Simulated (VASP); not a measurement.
Write the native input for VASP 6.6.1 that does the following.

* Task: single point
* Functional: r2SCAN
* Potentials or basis: VASP PAW PBE potentials, release 64 (Te, Pb_d)
* Cutoff: 550 eV
* k mesh: 8 × 8 × 8
* Occupations: gaussian, width 0.02 eV
* Spin: no spin polarisation
* Dipole correction: no
* Further INCAR settings: ALGO = Normal; EDIFF = 1e-06; NBANDS = 17

TePb:

```
CELL_PARAMETERS angstrom
0.00000 3.36261 3.36261
3.36261 0.00000 3.36261
3.36261 3.36261 0.00000
ATOMIC_POSITIONS crystal
Te 0.50000 0.50000 0.50000
Pb 0.00000 0.00000 0.00000
```

The input as run:

POSCAR

```
TePb
1.0
    0.0000000000      3.3626122949      3.3626122949
    3.3626122949      0.0000000000      3.3626122949
    3.3626122949      3.3626122949      0.0000000000
Te Pb
1 1
Direct
    0.5000000000      0.5000000000      0.5000000000
    0.0000000000      0.0000000000      0.0000000000
```

INCAR.step1

```
SYSTEM = TePb
PREC = Accurate
ENCUT = 550
ISMEAR = 0
SIGMA = 0.02
LREAL = .False.
LASPH = .True.
NELM = 120
NBANDS = 17
GGA = PE
ALGO = Normal
EDIFF = 1E-5
LWAVE = .True.
LCHARG = .False.
GGA_COMPAT = .False.
```

INCAR.step2

```
SYSTEM = TePb
PREC = Accurate
ENCUT = 550
EDIFF = 1E-6
ISMEAR = 0
SIGMA = 0.02
LREAL = .False.
LASPH = .True.
NELM = 120
ALGO = Normal
ISIF = 2
LWAVE = .False.
LCHARG = .False.
METAGGA = R2SCAN
LMIXTAU = .True.
NBANDS = 17
ISTART = 1
GGA_COMPAT = .False.
```

KPOINTS

```
Automatic mesh
0
Gamma
  8 8 8
  0 0 0
```

Potentials or basis: VASP PAW PBE potentials, release 64 (Te, Pb_d).

Command:

```bash
$ cat potpaw_PBE.64/Te/POTCAR potpaw_PBE.64/Pb_d/POTCAR > POTCAR
$ cp INCAR.step1 INCAR
$ mpirun -np 1 vasp_std > vasp.out
$ cp INCAR.step2 INCAR
$ mpirun -np 1 vasp_std > vasp.out
```

Results of the run:

The pressure is -3.0 GPa and the band gap on the k mesh is 1.24 eV.

Caveat: the cell stands under tension; the PAW data sets were made with another functional, which shifts forces and pressure a little; spin-orbit coupling is left out, which moves the levels of the heavy elements.

Wall time 95 s on 1 thread of Intel(R) Xeon(R) Processor (Emerald Rapids), on a shared host, peak memory 0.24 GiB.
